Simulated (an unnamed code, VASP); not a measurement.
## H2Os in VASP and in the unnamed code

```
H Os
1.0
     2.07029   -2.11044    0.00000
     2.07029    2.11044    0.00000
     0.00000    0.00000    5.05996
H Os
2 1
Direct
  0.82381 0.17619 0.50000
  0.17619 0.82381 0.50000
  0.50000 0.50000 0.50000
```

Alike in both runs: task relaxation of cell and atoms; functional PBE; k mesh 6 × 6 × 4; occupations gaussian, width 0.1 eV; no spin polarisation.

|  | VASP | unnamed code |
| --- | --- | --- |
| version | VASP 6.6.1 | unnamed code |
| potentials or method | VASP PAW PBE potentials, release 64 (H, Os) | scalar-relativistic, plane waves, PAW |
| plane-wave cutoff (eV) | 600 | 420 |
| valence electrons in the cell | 10 | 18 |

```tsv
	VASP	unnamed code	unnamed code less VASP
gap on the k mesh at the Fermi level, each at its own relaxed structure (eV)	none	none	-
relaxed volume (Å³/atom)	7.61	7.54	-0.068
relaxed length of the cell vector where the two differ most in proportion (Å)	3.339	3.085	-0.2540
```

A gap of «none» marks a metal or a gap that the smearing closes. One of these differences is far larger than is usual between the two programs; its cause wasn't traced. VASP's potentials hold 10 valence electrons a cell and the unnamed code's 18, so a difference there can come from the potentials and not from the codes.

Neither program's run includes spin-orbit coupling. Noted on VASP's run: the volume moved by over 15 %.

Cost of the runs:

|  | VASP | unnamed code |
| --- | --- | --- |
| wall time | not given | 61 s |
| run on | 1 core | 1 thread |
| processor | Intel Xeon 8259CL | Arm Neoverse N1 |
| launch command | `mpirun -np 1 vasp_std > vasp.out` | `dft run input.yaml --threads 1 --pin off --max-ram 2560MiB --backend cpu --events-out ev --progress --plain --runs-dir out` |

Each time is that of a single run on a host shared with other jobs, which can slow it. The unnamed code's time covers its whole relaxation, of 25 steps. The unnamed code was a development build. These times show the scale of the cost.
